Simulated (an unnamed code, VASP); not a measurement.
# K2HgC4N4: VASP beside the unnamed code

```
K Hg C N
1.0
     0.00000    6.38000    6.38000
     6.38000    0.00000    6.38000
     6.38000    6.38000    0.00000
K Hg C N
4 2 8 8
Direct
  0.62500 0.62500 0.62500
  0.12500 0.62500 0.62500
  0.62500 0.62500 0.12500
  0.62500 0.12500 0.62500
  0.00000 0.00000 0.00000
  0.25000 0.25000 0.25000
  0.34867 0.34867 0.34867
  0.29600 0.90133 0.90133
  0.34867 0.34867 0.95400
  0.90133 0.29600 0.90133
  0.95400 0.34867 0.34867
  0.90133 0.90133 0.90133
  0.34867 0.95400 0.34867
  0.90133 0.90133 0.29600
  0.40154 0.40154 0.40154
  0.45463 0.84846 0.84846
  0.40154 0.40154 0.79537
  0.84846 0.45463 0.84846
  0.79537 0.40154 0.40154
  0.84846 0.84846 0.84846
  0.40154 0.79537 0.40154
  0.84846 0.84846 0.45463
```

Alike in both runs: functional PBE; k mesh 5 × 5 × 5; occupations fermi-dirac, width 0.05 eV; no spin polarisation.

The unnamed code relaxed the structure, and its values are those at the end. VASP's run is a single point on that final structure, the one shown.

```csv
,VASP,unnamed code
version,VASP 6.6.1,unnamed code
potentials or method,"VASP PAW PBE potentials, release 64 (K_sv, Hg, C, N)","plane-wave PAW, scalar-relativistic"
plane-wave cutoff (eV),520,420
valence electrons in the cell,132,148
```

```csv
,VASP,unnamed code,unnamed code less VASP
gap on the k mesh at the Fermi level (eV),5.85,5.84,-0.004
pressure (GPa),1.5,1.0,-0.44
rms of the force components (eV/Å),0.184,0.003,-0.1810
```

One of these differences is far larger than is usual between the two programs; its cause wasn't traced. The functional is the same, so the differences come from potentials, cutoffs and numerics. VASP's potentials hold 132 valence electrons a cell and the unnamed code's 148, so a difference there can come from the potentials and not from the codes. The unnamed code's warnings: stress scf threshold loose.

Neither program's run includes spin-orbit coupling. Noted on VASP's run: the standard files for N, O and F lose accuracy on very short bonds.

Cost of the runs:

- unnamed code: 112 s of wall time on 2 threads of an Arm Neoverse V1, started by `dft run input.yaml --threads 2 --pin off --max-ram 5120MiB --backend cpu --events-out ev --progress --plain --runs-dir out`.

Each time is that of a single run on a shared host, so it is rough. The unnamed code's time covers its whole relaxation, of 5 steps. The unnamed code was a development build.
